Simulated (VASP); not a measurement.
# Si64C (a cell with a defect) in VASP: a series of runs

The runs below take Si64C (a cell with a defect) through single point, with PBEsol.

Everything below comes from runs of VASP 6.6.1. Logs are shortened: lines on timing, memory, paths and dates and some standing lists are left out, and cuts for length are marked.

### 1 The cell of the first run

The cell holds a defect, 65 atoms: a = 10.866 Å, b = 10.866 Å, c = 10.866 Å, α = 90.00°, β = 90.00°, γ = 90.00°.

### 2 Single point, PBEsol, collinear spin

The input, INCAR:

```
SYSTEM = Si64C
PREC = Accurate
ENCUT = 520
EDIFF = 1E-6
ISMEAR = -1
SIGMA = 0.05
LREAL = Auto
LASPH = .TRUE.
NELM = 200
ALGO = Normal
ISIF = 2
LWAVE = .FALSE.
LCHARG = .FALSE.
ISPIN = 2
MAGMOM = 0 0 0 0 0 0 0 0.091 0 0 0 0 0 0 0 0 0 0.091 0 0 0 0 0 0 0.091 0.091 0 0 0 0 0 0 0 0 0.091 0 0 0 0 0 0.091 0 0.091 0 0 0 0 0 0 0 0 0 0.091 0 0 0 0.091 0 0 0 0.091 0 0 0 0.091
LORBIT = 11
GGA = PS
NELECT = 257.0
ISYM = -1
NBANDS = 172
GGA_COMPAT = .FALSE.
```

The input, KPOINTS:

```
explicit points
1
Reciprocal
  0.25000000   0.25000000   0.25000000 1
```

The input, POSCAR:

```
Si64C
1.0
   10.8655790000      0.0000000000      0.0000000000
    0.0000000000     10.8655790000      0.0000000000
    0.0000000000      0.0000000000     10.8655790000
Si C
64 1
Direct
    0.0032790000      0.9998840000      0.9998330000
    0.0047390000      0.0030090000      0.4996050000
    0.0047100000      0.4996050000      0.0029570000
    0.9804600000      0.5143790000      0.5142180000
    0.5007980000      0.9990480000      0.9990460000
    0.5031700000      0.9986090000      0.5019990000
    0.5031620000      0.5020160000      0.9985630000
    0.5089800000      0.5040830000      0.5040710000
    0.1313630000      0.1230530000      0.1230570000
    0.1316010000      0.1367490000      0.6127310000
    0.1314980000      0.6126640000      0.1368340000
    0.1301140000      0.6246970000      0.6246880000
    0.6305560000      0.1208590000      0.1208300000
    0.6282800000      0.1233510000      0.6254630000
    0.6282640000      0.6254490000      0.1233490000
    0.6308570000      0.6292060000      0.6291870000
    0.2531410000      0.2512130000      0.9995540000
    0.2736330000      0.2606540000      0.4888440000
    0.2500070000      0.7456260000      0.0059610000
    0.2525560000      0.7512470000      0.5001810000
    0.7511280000      0.2476910000      0.9951870000
    0.7498130000      0.2502640000      0.5008940000
    0.7534030000      0.7506680000      0.0001700000
    0.7506820000      0.7564300000      0.5030180000
    0.3863030000      0.3702050000      0.1197550000
    0.3862060000      0.3794020000      0.6294390000
    0.3772480000      0.8739870000      0.1241660000
    0.3769620000      0.8754340000      0.6257680000
    0.8703760000      0.3767480000      0.1187740000
    0.8688890000      0.3736540000      0.6315380000
    0.8817480000      0.8713420000      0.1239750000
    0.8814110000      0.8772960000      0.6249590000
    0.2531710000      0.9995740000      0.2512150000
    0.2500440000      0.0058980000      0.7456830000
    0.2736180000      0.4887990000      0.2607110000
    0.2525730000      0.5001780000      0.7512120000
    0.7511950000      0.9952790000      0.2476600000
    0.7534400000      0.0001820000      0.7506540000
    0.7498430000      0.5009120000      0.2502430000
    0.7507790000      0.5030390000      0.7563240000
    0.3863320000      0.1197920000      0.3701950000
    0.3772580000      0.1241740000      0.8740010000
    0.3861860000      0.6294570000      0.3794230000
    0.3769340000      0.6257920000      0.8754290000
    0.8704290000      0.1188710000      0.3767620000
    0.8817550000      0.1240410000      0.8712960000
    0.8687880000      0.6316930000      0.3736350000
    0.8814080000      0.6250030000      0.8772750000
    0.9838570000      0.2360040000      0.2359200000
    0.0045150000      0.2526660000      0.7476360000
    0.0044730000      0.7477200000      0.2526510000
    0.0034620000      0.7505260000      0.7504980000
    0.5085840000      0.2480870000      0.2480450000
    0.5037230000      0.2482840000      0.7520390000
    0.5037170000      0.7520450000      0.2482810000
    0.5007630000      0.7524150000      0.7524050000
    0.0591910000      0.3759410000      0.3756000000
    0.1283310000      0.3748230000      0.8748730000
    0.1283330000      0.8749110000      0.3748210000
    0.1295740000      0.8741630000      0.8742060000
    0.6276400000      0.3751680000      0.3751410000
    0.6266360000      0.3754320000      0.8746620000
    0.6266230000      0.8747560000      0.3753670000
    0.6291280000      0.8748840000      0.8748610000
    0.2230080000      0.3747260000      0.3748200000
```

Potentials or basis: VASP PAW PBE potentials, release 64 (Si, C).

Run with:

```console
$ cat potpaw_PBE.64/Si/POTCAR potpaw_PBE.64/C/POTCAR > POTCAR
$ mpirun -np 1 vasp_std > vasp.out
```

OUTCAR:

```text
SYSTEM = Si64C
   PREC = Accurate
   ENCUT = 520
   EDIFF = 1E-6
   ISMEAR = -1
   LREAL = Auto
   LASPH = .TRUE.
   NELM = 200
   ISIF = 2
   ISPIN = 2
   LORBIT = 11
   GGA = PS
   NELECT = 257.0
   ISYM = -1

 ion  position               nearest neighbor table
   1  0.003  1.000  1.000-  31 2.35  46 2.35   9 2.35  60 2.37
   2  0.005  0.003  0.500-  45 2.34  32 2.35  10 2.35  59 2.36
   3  0.005  0.500  0.003-  29 2.34  48 2.35  11 2.35  58 2.36
   4  0.980  0.514  0.514-  57 2.29  47 2.33  30 2.33  12 2.35
   5  0.501  0.999  0.999-  13 2.34  42 2.34  27 2.34  64 2.36
   6  0.503  0.999  0.502-  41 2.32  28 2.34  14 2.34  63 2.35
[... 9 lines left out ...]
  16  0.631  0.629  0.629-   8 2.33  24 2.34  40 2.34  56 2.36
  17  0.253  0.251  1.000-  25 2.34  58 2.34   9 2.34  42 2.36
  18  0.274  0.261  0.489-  65 1.84  26 2.34  41 2.35  10 2.45  57 2.92
  19  0.250  0.746  0.006-  27 2.35  44 2.37  60 2.39  11 2.40
  20  0.253  0.751  0.500-  59 2.34  12 2.34  28 2.35  43 2.36
  21  0.751  0.248  0.995-  29 2.33  62 2.34  13 2.34  46 2.37
  22  0.750  0.250  0.501-  61 2.34  14 2.34  30 2.34  45 2.36
  23  0.753  0.751  0.000-  31 2.34  15 2.34  64 2.34  48 2.36
  24  0.751  0.756  0.503-  63 2.32  47 2.34  16 2.34  32 2.34
[... 8 lines left out ...]
  33  0.253  1.000  0.251-  41 2.34  59 2.34   9 2.34  27 2.36
  34  0.250  0.006  0.746-  42 2.35  28 2.37  60 2.39  10 2.40
  35  0.274  0.489  0.261-  65 1.84  43 2.34  25 2.35  11 2.45  57 2.91
  36  0.253  0.500  0.751-  58 2.34  12 2.34  44 2.35  26 2.36
  37  0.751  0.995  0.248-  45 2.33  63 2.34  13 2.34  31 2.37
  38  0.753  0.000  0.751-  46 2.34  14 2.34  64 2.35  32 2.36
  39  0.750  0.501  0.250-  61 2.34  15 2.34  47 2.34  29 2.36
  40  0.751  0.503  0.756-  62 2.32  30 2.34  16 2.34  48 2.34
  41  0.386  0.120  0.370-   6 2.32  53 2.34  33 2.34  18 2.35
[... 13 lines left out ...]
  55  0.504  0.752  0.248-  43 2.33  27 2.34  63 2.34  15 2.36
  56  0.501  0.752  0.752-  64 2.34  28 2.34  44 2.34  16 2.36
  57  0.059  0.376  0.376-  65 1.78   4 2.29  49 2.30  35 2.91  18 2.92
  58  0.128  0.375  0.875-  17 2.34  50 2.34  36 2.34   3 2.36
  59  0.128  0.875  0.375-  33 2.34  20 2.34  51 2.34   2 2.36
  60  0.130  0.874  0.874-  52 2.34   1 2.37  19 2.39  34 2.39
  61  0.628  0.375  0.375-  22 2.34  39 2.34  53 2.34   8 2.36
  62  0.627  0.375  0.875-  40 2.32  54 2.34  21 2.34   7 2.35
  63  0.627  0.875  0.375-  24 2.32  55 2.34  37 2.34   6 2.35
  64  0.629  0.875  0.875-  56 2.34  23 2.34  38 2.35   5 2.36
  65  0.223  0.375  0.375-  57 1.78  18 1.84  35 1.84

IMPORTANT INFORMATION: All symmetrisations will be switched off!
NOSYMM: (Re-)initialisation of all symmetry stuff for point group C_1.

----------------------------------------------------------------------------------------

                                     Primitive cell

  volume of cell :    1282.7990

  direct lattice vectors                    reciprocal lattice vectors
    10.865579000  0.000000000  0.000000000     0.092033752  0.000000000  0.000000000
     0.000000000 10.865579000  0.000000000     0.000000000  0.092033752  0.000000000
     0.000000000  0.000000000 10.865579000     0.000000000  0.000000000  0.092033752

  length of vectors
    10.865579000 10.865579000 10.865579000     0.092033752  0.092033752  0.092033752

  position of ions in fractional coordinates (direct lattice)
     0.003279000  0.999884000  0.999833000
     0.004739000  0.003009000  0.499605000
     0.004710000  0.499605000  0.002957000
     0.980460000  0.514379000  0.514218000
     0.500798000  0.999048000  0.999046000
     0.503170000  0.998609000  0.501999000
[... 57 lines left out ...]
     0.629128000  0.874884000  0.874861000
     0.223008000  0.374726000  0.374820000

  ion indices of the primitive-cell ions
   primitive index   ion index
                 1           1
                 2           2
                 3           3
                 4           4
                 5           5
                 6           6
[... 57 lines left out ...]
[... 48 lines left out ...]
  ---------------------------------------------------
  free energy    TOTEN  =      -390.98256604 eV

  energy without entropy =     -390.86599913  energy(sigma->0) =     -390.92428259

 E-fermi :   5.4987     XC(G=0):  -9.5476

 val. band max:        5.4908953705   @ k =   0.2500   0.2500   0.2500
 cond. band min:       5.6515326784   @ k =   0.2500   0.2500   0.2500
 fundamental gap:      0.1606373079
 Fermi energy:         5.4987450105

 spin component 1

 k-point     1 :       0.2500    0.2500    0.2500
  band No.  band energies     occupation
      1      -7.4181      1.00000
      2      -5.8861      1.00000
      3      -5.4589      1.00000
      4      -5.4252      1.00000
      5      -5.2557      1.00000
      6      -4.9426      1.00000
[... 132 lines left out ...]
    139       7.4386      0.00000
    140       7.5431      0.00000
 Fermi energy:         5.4987450105

 spin component 2

 k-point     1 :       0.2500    0.2500    0.2500
  band No.  band energies     occupation
      1      -7.4178      1.00000
      2      -5.8861      1.00000
      3      -5.4589      1.00000
      4      -5.4252      1.00000
      5      -5.2557      1.00000
      6      -4.9426      1.00000
[... 132 lines left out ...]
    139       7.4386      0.00000
    140       7.5430      0.00000
 [bands above 140 left out]

------------------------ aborting loop because EDIFF is reached ----------------------------------------

  FORCE on cell =-STRESS in cart. coord.  units (eV):
  Direction    XX          YY          ZZ          XY          YZ          ZX
  --------------------------------------------------------------------------------------
  -------------------------------------------------------------------------------------
  Total      -19.8688774    -25.1415036    -25.1532496     -4.5286893     -5.6633054     -4.4663969
  in kB      -24.8156292    -31.4009805    -31.4156509     -5.6561964     -7.0732978     -5.5783952
  external PRESSURE =     -29.2107535 kB  Pullay stress =       0.0000000 kB

 VOLUME and BASIS-vectors are now :
 -----------------------------------------------------------------------------
  energy-cutoff  :      520.00
  volume of cell :     1282.80
      direct lattice vectors                 reciprocal lattice vectors
    10.865579000  0.000000000  0.000000000     0.092033752  0.000000000  0.000000000
     0.000000000 10.865579000  0.000000000     0.000000000  0.092033752  0.000000000
     0.000000000  0.000000000 10.865579000     0.000000000  0.000000000  0.092033752

 POSITION                                       TOTAL-FORCE (eV/Angst)
 -----------------------------------------------------------------------------------
      0.03563     10.86432     10.86376         0.035543     -0.037936     -0.037255
      0.05149      0.03269      5.42850         0.045258     -0.036065     -0.031348
      0.05118      5.42850      0.03213         0.045318     -0.031611     -0.035336
     10.65327      5.58903      5.58728         0.014862      0.019542      0.022873
      5.44146     10.85523     10.85521         0.046695     -0.030569     -0.029883
      5.46723     10.85046      5.45451         0.028553     -0.028214     -0.010329
[... 57 lines left out ...]
      6.83584      9.50612      9.50587        -0.043495      0.030114      0.029805
      2.42311      4.07161      4.07264        -0.007913      0.006759     -0.003387
 -----------------------------------------------------------------------------------
    total drift:                                0.024848      0.020117      0.017925

  FREE ENERGIE OF THE ION-ELECTRON SYSTEM (eV)
  ---------------------------------------------------
  free  energy   TOTEN  =      -390.9825660412 eV

  energy  without entropy=     -390.8659991309  energy(sigma->0) =     -390.92428259

 total charge

# of ion       s       p       d       tot
------------------------------------------
    1        0.752   0.922   0.000   1.675
    2        0.751   0.925   0.000   1.676
    3        0.751   0.925   0.000   1.676
    4        0.763   0.935   0.000   1.698
    5        0.752   0.928   0.000   1.679
    6        0.753   0.936   0.000   1.689
[... 57 lines left out ...]
   64        0.751   0.927   0.000   1.678
   65        0.877   1.572   0.000   2.448
--------------------------------------------------
tot         49.122  60.742   0.000 109.863

 magnetization (x)

# of ion       s       p       d       tot
------------------------------------------
    1       -0.000  -0.000   0.000  -0.000
    2        0.000  -0.000   0.000  -0.000
    3       -0.000  -0.000   0.000  -0.000
    4       -0.000   0.000   0.000   0.000
    5       -0.000  -0.000   0.000  -0.000
    6        0.000   0.000   0.000   0.000
[... 57 lines left out ...]
   64       -0.000  -0.000   0.000  -0.000
   65        0.000   0.000   0.000   0.000
--------------------------------------------------
tot          0.000   0.000   0.000   0.000
```

Run time: 14 min. Hardware: 1 thread of Intel Xeon 6975P-C (Granite Rapids), shared host; peak memory 1.6 GiB.

Results:

| Quantity | Value |
| --- | --- |
| Free energy | -390.9826 eV |
| Largest force | 0.114 eV/Å |
| Net moment | 0.00 μB per cell |
| Valence electrons inside the program's atomic spheres | Si 1.68, 1.70, 1.69, 1.65, 1.67, 1.66 (each value once); C 2.45 |

Forces in eV/Å, atoms in the order of the input:
```
Si   0.036 -0.038 -0.037
Si   0.045 -0.036 -0.031
Si   0.045 -0.032 -0.035
Si   0.015  0.020  0.023
Si   0.047 -0.031 -0.030
Si   0.029 -0.028 -0.010
Si   0.029 -0.012 -0.027
Si   0.042 -0.035 -0.034
Si  -0.039  0.004  0.003
Si  -0.029  0.035  0.032
Si  -0.028  0.034  0.033
Si  -0.048  0.028  0.027
Si  -0.049  0.035  0.035
Si  -0.031  0.023  0.028
Si  -0.031  0.029  0.022
Si  -0.052  0.028  0.028
Si   0.038 -0.011 -0.027
Si  -0.021 -0.076 -0.020
Si   0.025 -0.028 -0.042
Si   0.046 -0.029 -0.033
Si   0.054 -0.089 -0.041
Si   0.034 -0.023 -0.030
Si   0.041 -0.029 -0.031
Si   0.042 -0.024 -0.014
Si  -0.007 -0.020  0.034
Si  -0.009  0.100  0.039
Si  -0.037  0.032  0.024
Si  -0.040  0.037  0.030
Si  -0.024  0.087  0.028
Si  -0.019  0.009  0.022
Si  -0.044  0.034  0.045
Si  -0.048  0.029  0.031
Si   0.038 -0.027 -0.011
Si   0.026 -0.043 -0.028
Si  -0.019 -0.024 -0.071
Si   0.045 -0.033 -0.028
Si   0.053 -0.042 -0.087
Si   0.040 -0.032 -0.028
Si   0.033 -0.030 -0.023
Si   0.041 -0.015 -0.023
Si  -0.007  0.034 -0.022
Si  -0.037  0.025  0.032
Si  -0.009  0.039  0.098
Si  -0.040  0.030  0.036
Si  -0.023  0.029  0.085
Si  -0.043  0.044  0.034
Si  -0.020  0.022  0.007
Si  -0.048  0.032  0.028
Si   0.042 -0.076 -0.074
Si   0.040 -0.028 -0.032
Si   0.041 -0.033 -0.028
Si   0.033 -0.036 -0.036
Si   0.033 -0.031 -0.031
Si   0.038 -0.075 -0.029
Si   0.039 -0.029 -0.074
Si   0.044 -0.030 -0.029
Si  -0.052  0.039  0.041
Si  -0.055  0.028  0.030
Si  -0.055  0.030  0.027
Si  -0.017  0.042  0.041
Si  -0.034  0.028  0.027
Si  -0.045  0.066  0.034
Si  -0.045  0.034  0.065
Si  -0.043  0.030  0.030
C   -0.008  0.007 -0.003
```

Levels at points of the mesh, in eV from the Fermi level:
Spin up:
```
           k point  band 126  band 127  band 128  band 129  band 130  band 131  band 132  band 133
(0.25, 0.25, 0.25)     -0.43     -0.41     -0.12     -0.01      0.15      0.76      1.04      1.30
```
Spin down:
| k point | band 125 | band 126 | band 127 | band 128 | band 129 | band 130 | band 131 | band 132 | band 133 | band 134 |
| --- | --- | --- | --- | --- | --- | --- | --- | --- | --- | --- |
| (0.25, 0.25, 0.25) | -0.58 | -0.43 | -0.41 | -0.12 | -0.01 | 0.15 | 0.76 | 1.04 | 1.30 | 1.41 |

Caveat: the cell carries a net charge on a neutralising background, which shifts energy and pressure; the cell is charged against a uniform background, so pressure and absolute levels hang on convention; the PAW data sets were made with another functional, which shifts forces and pressure a little.

(Part 1 of 2 ends here.)
